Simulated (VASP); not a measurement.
Write the native input for VASP 6.6.1 that does the following.

| Quantity | Value |
| --- | --- |
| Task | relaxation of cell and atoms |
| Functional | PBE |
| Dispersion | D4 |
| Potentials or basis | VASP PAW PBE potentials, release 64 (Ta_pv, As, Au, O) |
| Cutoff | 600 eV |
| k mesh | 4 × 3 × 3 |
| Occupations | fermi-dirac, width 0.05 eV |
| Spin | no spin polarisation |
| Dipole correction | no |
| Further INCAR settings | LREAL = Auto; ALGO = Normal; EDIFF = 1e-07; IBRION = 2; EDIFFG = -0.01; NSW = 60; ISIF = 3 |

The structure of Ta3AsAu2O13 lies in POSCAR:

```
Ta3AsAu2O13
1.0
    5.7238500000     -0.0074500000     -0.0040300000
    1.3027900000      6.2549900000      0.0056100000
    0.2757400000      1.3007400000      8.3675400000
Ta As Au O
3 1 2 13
Direct
    0.2171300000      0.3052100000      0.5843100000
    0.0332500000      0.1112300000      0.9985500000
    0.5824800000      0.6214500000      0.5048200000
    0.5870700000      0.8969100000      0.8304900000
    0.5800400000      0.0922800000      0.1861300000
    0.0448500000      0.8207700000      0.4468200000
    0.6620100000      0.6972600000      0.7108800000
    0.5163200000      0.1341800000      0.6962500000
    0.8509800000      0.8877300000      0.9193200000
    0.3446600000      0.8700300000      0.9465100000
    0.7301500000      0.2924000000      0.0309500000
    0.2462200000      0.2180900000      0.1107500000
    0.1290000000      0.0939800000      0.4910400000
    0.4803200000      0.3888700000      0.4349900000
    0.0596600000      0.2668500000      0.7859400000
    0.9333000000      0.5324000000      0.4564500000
    0.4997500000      0.8516100000      0.3497100000
    0.2525600000      0.6298800000      0.6247300000
    0.9187800000      0.9517500000      0.2263600000
```

One way to write it, as run:

INCAR

```
PREC = Accurate
ENCUT = 600
EDIFF = 1E-7
ISMEAR = -1
SIGMA = 0.05
LREAL = Auto
LASPH = True
NELM = 60
ALGO = Normal
ISIF = 3
LWAVE = False
LCHARG = False
GGA = PE
IVDW = 13
IBRION = 2
NSW = 60
EDIFFG = -0.01
KPAR = 4
```

KPOINTS

```
Automatic mesh
0
Gamma
  4 3 3
```

Potentials or basis: VASP PAW PBE potentials, release 64 (Ta_pv, As, Au, O).

Run with:

```sh
$ cat potpaw_PBE.64/Ta_pv/POTCAR potpaw_PBE.64/As/POTCAR potpaw_PBE.64/Au/POTCAR potpaw_PBE.64/O/POTCAR > POTCAR
$ mpirun -np 4 vasp_std > vasp.out
```

It gave:

```
Relaxed volume                        : 15.22 Å³/atom
Relaxed cell                          : a = 5.697 Å, b = 6.312 Å, c = 8.339 Å, α = 81.75°, β = 87.69°, γ = 77.10°
Space group after relaxing (to 0.1 Å) : P1 (No. 1)
Energy gained by relaxing             : 3.4 meV/atom
Ionic steps                           : 51
Pressure after relaxing               : 0.0 GPa
Largest force after relaxing          : 0.010 eV/Å
Band gap on the k mesh                : 1.39 eV (least direct gap 1.44 eV)
Dispersion energy per atom            : -0.166 eV
```

Caveat: spin-orbit coupling is left out, which moves the levels of the heavy elements.

It took 76 min on 4 MPI ranks on Intel(R) Xeon(R) 6975P-C (Granite Rapids) (shared host), peak memory 0.74 GiB a rank.
